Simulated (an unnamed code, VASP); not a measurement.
# Ti: VASP beside the unnamed code

```xyz
4
Lattice="2.9002 0.0000 0.0000 -1.4501 2.5116 0.0000 0.0000 0.0000 9.1816" Properties=species:S:1:pos:R:3 pbc="T T T"
Ti   -0.1266    1.6744    1.1477
Ti    0.1266    1.6744    5.7385
Ti    1.3235    0.8372    3.4431
Ti    1.5767    0.8372    8.0339
```

Change from the starting cell: mode 4 frozen in at -0.127 Å and mode 5 at -0.127 Å (largest displacements).

Alike in both runs: task single point; functional PBEsol; k mesh 18 × 18 × 6; occupations gaussian, width 0.15 eV; no spin polarisation.

|  | VASP | unnamed code |
| --- | --- | --- |
| version | VASP 6.6.1 | unnamed code |
| potentials or method | VASP PAW PBE potentials, release 64 (Ti_sv) | scalar-relativistic, plane waves, PAW |
| plane-wave cutoff (eV) | 520 | 520 |
| valence electrons in the cell | 48 | 48 |

```tsv
	VASP	unnamed code	unnamed code less VASP
gap on the k mesh at the Fermi level (eV)	none	none	-
pressure (GPa)	-0.4	-0.1	+0.27
traceless stress, the component that is largest in VASP (GPa)	-0.32	-0.32	+0.004
rms of the force components (eV/Å)	0.108	0.108	0.0000
```

VASP's potentials were made for PBE, not for PBEsol, and the unnamed code warns of the same on its side. Atom by atom the forces differ by 0.001 eV/Å (rms over components). A gap of «none» marks a metal or a gap that the smearing closes.

Time and hardware:

|  | VASP | unnamed code |
| --- | --- | --- |
| wall time | not given | 28 s |
| run on | 1 core | 4 threads |
| processor | AMD EPYC 9R45 (Zen 5) | AMD EPYC 7R43 (Zen 3) |
| launch command | `mpirun -np 1 vasp_std > vasp.out` | `dft run input.yaml --threads 4 --pin off --max-ram 8192MiB --backend cpu --events-out ev --progress --plain --runs-dir out` |

Each time is that of a single run on a host shared with other jobs, which can slow it. A time includes anything else that the run computed. The unnamed code was a development build. These times show the scale of the cost.
